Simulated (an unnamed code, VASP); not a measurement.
**One calculation of NaHF2, two programs**

File INCAR:

```
SYSTEM = NaHF2
  ALGO = Normal
  EDIFF = 1E-6
  ENCUT = 520
  GGA = PS
  ISIF = 2
  ISMEAR = 0
  IVDW = 12
  LASPH = .True.
  LCHARG = .True.
  LELF = .True.
  LREAL = .False.
  LVHAR = .True.
  LWAVE = .False.
  NBANDS = 19
  NELM = 60
  PREC = Accurate
  SIGMA = 0.05
```

KPOINTS

```
k-points
0
Gamma
  9 9 9
  0 0 0
```

File POSCAR:

```
NaHF2
1.0
    1.7938500000      1.0356797804      4.5691544269
   -1.7938500000      1.0356797804      4.5691544269
    0.0000000000     -2.0713595608      4.5691544269
Na H F
1 1 2
Direct
    0.0000000000      0.0000000000      0.0000000000
    0.5000000000      0.5000000000      0.5000000000
    0.4168825606      0.4168825606      0.4168825606
    0.5831174394      0.5831174394      0.5831174394
```

Input for the unnamed code:

```yaml
crystal:
  lattice:
    - [1.79385, 1.0356797804, 4.5691544269]
    - [-1.79385, 1.0356797804, 4.5691544269]
    - [0.0, -2.0713595608, 4.5691544269]
  atoms:
    - { symbol: Na, position: [0.0, 0.0, 0.0] }
    - { symbol: H, position: [0.5, 0.5, 0.5] }
    - { symbol: F, position: [0.4168825606, 0.4168825606, 0.4168825606] }
    - { symbol: F, position: [0.5831174394, 0.5831174394, 0.5831174394] }
basis:
  ecutwfc: 520.0
kpoints:
  mp_grid: { grid: [9, 9, 9] }
hamiltonian:
  xc: pbesol
  pseudopotentials: { kind: paw }
  dispersion: d3bj
scf:
  occupations: { method: gaussian, width: 0.05 }
output:
  forces: true
  stress: true
  eigenvalues: true
```

Alike in both runs: task single point; functional PBEsol; dispersion D3(BJ); k mesh 9 × 9 × 9; occupations gaussian, width 0.05 eV; no spin polarisation.

```csv
,VASP,unnamed code
version,VASP 6.6.1,unnamed code
potentials or method,"VASP PAW PBE potentials, release 64 (Na_pv, H, F)","scalar-relativistic, plane waves, PAW"
plane-wave cutoff (eV),520,520
valence electrons in the cell,22,24
```

```csv
,VASP,unnamed code,unnamed code less VASP
gap on the k mesh at the Fermi level (eV),6.70,6.72,+0.020
least direct gap on the mesh (eV),6.83,6.84,+0.011
pressure (GPa),-2.1,-2.0,+0.04
"traceless stress, the component that is largest in VASP (GPa)",1.44,0.99,-0.445
rms of the force components (eV/Å),0.100,0.070,-0.0299
```

VASP's potentials were made for PBE, not for PBEsol. Atom by atom the forces differ by 0.030 eV/Å (rms over components). VASP's potentials hold 22 valence electrons a cell and the unnamed code's 24, so a difference there can come from the potentials and not from the codes.

How long it took:

|  | unnamed code | VASP |
| --- | --- | --- |
| wall time | 9.1 s | not given |
| run on | 1 thread | 1 core |
| processor | Arm Neoverse N1 | virtual AMD Turin |
| launch command | `dft run input.yaml --threads 1 --pin off --max-ram 2048MiB --backend cpu --events-out ev --progress --plain --runs-dir out` | `mpirun -np 1 vasp_std > vasp.out` |

Each run was timed once on a host shared with other jobs, which can slow it. A time includes anything else that the run computed. The unnamed code was a development build. These times show the scale of the cost.
